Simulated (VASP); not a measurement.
# YN (F-43m) in VASP: single point with PBE+U

Aim: the single point of YN with PBE+U.

Everything below comes from runs of VASP 6.6.1. Logs are shortened: lines on timing, memory, paths and dates and some standing lists are left out, and cuts for length are marked.

### Step 1. The cell of the first run

Symmetry: F-43m, No. 216, cubic system. Conventional cell: a = 5.296 Å, b = 5.296 Å, c = 5.296 Å, α = 90.00°, β = 90.00°, γ = 90.00°. Within 3.0 Å of Y (site symmetry -43m) lie 4 N at 2.29 Å. N (site symmetry -43m) has 4 Y at 2.29 Å within 3.0 Å.

### Step 2. Single point, PBE+U

The input, INCAR:

```
SYSTEM = YN
PREC     = Accurate       ! precision mode
ENCUT    = 1330           ! plane-wave cutoff, eV
EDIFF    = 1E-6           ! SCF threshold, eV
ISMEAR   = 0              ! smearing method
SIGMA    = 0.01           ! smearing width, eV
LREAL    = .FALSE.        ! projectors in reciprocal space
LASPH    = .TRUE.         ! aspherical terms in the spheres
NELM     = 200            ! most SCF steps
ALGO     = Normal         ! electronic algorithm
ISIF     = 2              ! what is computed and relaxed
LWAVE    = .FALSE.        ! write WAVECAR
LCHARG   = .TRUE.         ! write CHGCAR
LMAXMIX  = 4              ! l up to which the mixer works
LDAU     = .TRUE.         ! DFT+U
LDAUTYPE = 1            
LDAUL    = 2 -1           ! shell
LDAUU    = 6 0            ! U, eV
LDAUJ    = 0.32 0       
LDAUPRINT= 1            
GGA      = PE             ! functional
LELF     = .TRUE.         ! ELF
LVHAR    = .TRUE.       
NBANDS   = 15             ! bands
GGA_COMPAT= .FALSE.
```

The input, KPOINTS:

```
Automatic mesh
0
G
  2 2 2
  0 0 0
```

The input, POSCAR:

```
YN
1.0
    0.0000000000      2.6479930000      2.6479930000
    2.6479930000      0.0000000000      2.6479930000
    2.6479930000      2.6479930000      0.0000000000
Y N
1 1
Direct
    0.0000000000      0.0000000000      0.0000000000
    0.7500000000      0.7500000000      0.7500000000
```

Potentials or basis: VASP PAW PBE potentials, release 64 (Y_sv, N_h).

The run is started by

```sh
$ cat potpaw_PBE.64/Y_sv/POTCAR potpaw_PBE.64/N_h/POTCAR > POTCAR
$ mpirun -np 1 vasp_std > vasp.out
```

OUTCAR:

```text
SYSTEM = YN
   PREC = Accurate
   ENCUT = 1330
   EDIFF = 1E-6
   ISMEAR = 0
   LREAL = .FALSE.
   LASPH = .TRUE.
   NELM = 200
   ISIF = 2
   GGA = PE

 ion  position               nearest neighbor table
   1  0.000  0.000  0.000-   2 2.29   2 2.29   2 2.29   2 2.29
   2  0.750  0.750  0.750-   1 2.29   1 2.29   1 2.29   1 2.29

  LATTYP: Found a face centered cubic cell.
 ALAT       =     5.2959860000

  Lattice vectors:

 A1 = (   0.0000000000,   2.6479930000,   2.6479930000)
 A2 = (   2.6479930000,   0.0000000000,   2.6479930000)
 A3 = (   2.6479930000,   2.6479930000,   0.0000000000)

Analysis of symmetry for initial positions (statically):
=====================================================================
 Subroutine PRICEL returns:
 Original cell was already a primitive cell.

 Routine SETGRP: Setting up the symmetry group for a
 face centered cubic supercell.

 Subroutine GETGRP returns: Found 24 space group operations
 (whereof 24 operations were pure point group operations)
 out of a pool of 48 trial point group operations.

The static configuration has the point symmetry T_d .

Analysis of symmetry for dynamics (positions and initial velocities):
=====================================================================
 Subroutine PRICEL returns:
 Original cell was already a primitive cell.

 Routine SETGRP: Setting up the symmetry group for a
 face centered cubic supercell.

 Subroutine GETGRP returns: Found 24 space group operations
 (whereof 24 operations were pure point group operations)
 out of a pool of 48 trial point group operations.

The dynamic configuration has the point symmetry T_d .

 Subroutine INISYM returns: Found 24 space group operations
 (whereof 24 operations are pure point group operations),
 and found     1 'primitive' translations

----------------------------------------------------------------------------------------

                                     Primitive cell

  volume of cell :      37.1347

  direct lattice vectors                    reciprocal lattice vectors
[... 131 lines left out ...]
  o =  0.0527  v =  0.0000  0.0000  0.0000  0.0000  0.0000  0.0000 -0.0000  0.0815 -0.0000 -0.9967      0.0000  0.0000  0.0000  0.0000  0.0000  0.0000  0.0000  0.0000  0.0000  0.0000
  o =  0.0527  v =  0.0000  0.0000  0.0000  0.0000  0.0000  0.0000  0.0000  0.9967  0.0000  0.0815      0.0000  0.0000  0.0000  0.0000  0.0000  0.0000  0.0000  0.0000  0.0000  0.0000
  o =  0.0527  v =  0.0000  0.0000  0.9967  0.0000  0.0815  0.0000  0.0000  0.0000  0.0000  0.0000      0.0000  0.0000  0.0000  0.0000  0.0000  0.0000  0.0000  0.0000  0.0000  0.0000
  o =  0.1243  v =  1.0000  0.0000  0.0000  0.0000  0.0000  0.0000  0.0000  0.0000  0.0000  0.0000      0.0000  0.0000  0.0000  0.0000  0.0000  0.0000  0.0000  0.0000  0.0000  0.0000
  o =  0.1243  v =  0.0000  0.0000  0.0000  0.0000  0.0000  1.0000  0.0000  0.0000  0.0000  0.0000      0.0000  0.0000  0.0000  0.0000  0.0000  0.0000  0.0000  0.0000  0.0000  0.0000
  o =  0.1243  v =  0.0000 -0.9739  0.0000 -0.2269  0.0000  0.0000  0.0000  0.0000  0.0000  0.0000      0.0000  0.0000  0.0000  0.0000  0.0000  0.0000  0.0000  0.0000  0.0000  0.0000
  o =  0.1243  v =  0.0000  0.0000  0.0000  0.0000  0.0000  0.0000 -0.9739  0.0000 -0.2269  0.0000      0.0000  0.0000  0.0000  0.0000  0.0000  0.0000  0.0000  0.0000  0.0000  0.0000
  o =  0.1243  v =  0.0000  0.0000  0.0000  0.0000  0.0000  0.0000 -0.2269  0.0000  0.9739  0.0000      0.0000  0.0000  0.0000  0.0000  0.0000  0.0000  0.0000  0.0000  0.0000  0.0000
  o =  0.1243  v =  0.0000 -0.2269  0.0000  0.9739  0.0000  0.0000  0.0000  0.0000  0.0000  0.0000      0.0000  0.0000  0.0000  0.0000  0.0000  0.0000  0.0000  0.0000  0.0000  0.0000

 number of electron      16.0000000 magnetization

 Free energy of the ion-electron system (eV)
  ---------------------------------------------------
  ext. energy  EPLUGINS =         0.00000000
  ---------------------------------------------------
  free energy    TOTEN  =       -14.79465226 eV

  energy without entropy =      -14.79465226  energy(sigma->0) =      -14.79465226

 E-fermi :   3.0093     XC(G=0):  -9.8055

 val. band max:        2.9191352656   @ k =   0.5000   0.5000   0.0000
 cond. band min:       4.3833524232   @ k =   0.0000   0.0000   0.0000
 fundamental gap:      1.4642171576
 Fermi energy:         3.0092747149

 k-point     1 :       0.0000    0.0000    0.0000
  band No.  band energies     occupation
      1     -38.4708      2.00000
      2     -18.3059      2.00000
      3     -18.3059      2.00000
      4     -18.3059      2.00000
      5      -8.9805      2.00000
      6       1.7917      2.00000
      7       1.7917      2.00000
      8       1.7917      2.00000
      9       4.3834      0.00000
     10       9.5640      0.00000
     11       9.5640      0.00000
     12      11.7665      0.00000
     13      11.7665      0.00000
     14      11.7665      0.00000
[... 23 lines left out ...]
      2     -18.8842      2.00000
      3     -18.4838      2.00000
      4     -18.4838      2.00000
      5      -7.8242      2.00000
      6       0.4177      2.00000
      7       2.9191      2.00000
      8       2.9191      2.00000
      9       5.1611      0.00000
     10       8.4643      0.00000
     11      11.0542      0.00000
     12      11.0542      0.00000
     13      11.2662      0.00000
     14      14.7687      0.00000
     15      14.9235      0.00000

------------------------ aborting loop because EDIFF is reached ----------------------------------------

  FORCE on cell =-STRESS in cart. coord.  units (eV):
  Direction    XX          YY          ZZ          XY          YZ          ZX
  --------------------------------------------------------------------------------------
  -------------------------------------------------------------------------------------
  Total        3.2653197      3.2653197      3.2653197      0.0000000     -0.0000000      0.0000000
  in kB      140.8820928    140.8820928    140.8820928      0.0000000     -0.0000000      0.0000000
  external PRESSURE =     140.8820928 kB  Pullay stress =       0.0000000 kB

 VOLUME and BASIS-vectors are now :
 -----------------------------------------------------------------------------
  energy-cutoff  :     1330.00
  volume of cell :       37.13
      direct lattice vectors                 reciprocal lattice vectors
     0.000000000  2.647993000  2.647993000    -0.188822251  0.188822251  0.188822251
     2.647993000  0.000000000  2.647993000     0.188822251 -0.188822251  0.188822251
     2.647993000  2.647993000  0.000000000     0.188822251  0.188822251 -0.188822251

 POSITION                                       TOTAL-FORCE (eV/Angst)
 -----------------------------------------------------------------------------------
      0.00000      0.00000      0.00000         0.000000      0.000000      0.000000
      3.97199      3.97199      3.97199        -0.000000     -0.000000     -0.000000
 -----------------------------------------------------------------------------------
    total drift:                                0.000000      0.000000      0.000000

  FREE ENERGIE OF THE ION-ELECTRON SYSTEM (eV)
  ---------------------------------------------------
  free  energy   TOTEN  =       -14.7946522641 eV

  energy  without entropy=      -14.7946522641  energy(sigma->0) =      -14.79465226
```

Wall time 73 s (1 thread of AMD EPYC, shared host); peak memory 0.34 GiB.

Results:

| Item | Value |
| --- | --- |
| Free energy | -14.7947 eV |
| Pressure | 14.1 GPa |
| Band gap on the k mesh | 1.46 eV (least direct gap 2.24 eV) |

Levels at points of the mesh, in eV from the valence-band top:
```tsv
k point	band 4	band 5	band 6	band 7	band 8	band 9	band 10	band 11	band 12	band 13
(0.00, 0.00, 0.00)	-21.23	-11.90	-1.13	-1.13	-1.13	1.46	6.64	6.64	8.85	8.85
(0.50, 0.00, 0.00)	-21.29	-11.03	-1.85	-0.70	-0.70	4.50	6.08	6.57	6.57	8.40
(0.50, 0.50, 0.00)	-21.40	-10.74	-2.50	0.00	0.00	2.24	5.55	8.14	8.14	8.35
```

Eigenvalues of the final occupation matrices:
| site | spin | trace | eigenvalues |
| --- | --- | --- | --- |
| site 1 d | 1 | 0.48 | 0.05 0.05 0.12 0.12 0.12 |
| site 1 d | 2 | 0.48 | 0.05 0.05 0.12 0.12 0.12 |

Caveat: the k points lie up to 1.03 Å⁻¹ apart, too coarse for converged energies, forces and pressures. A k mesh can miss the band edges.
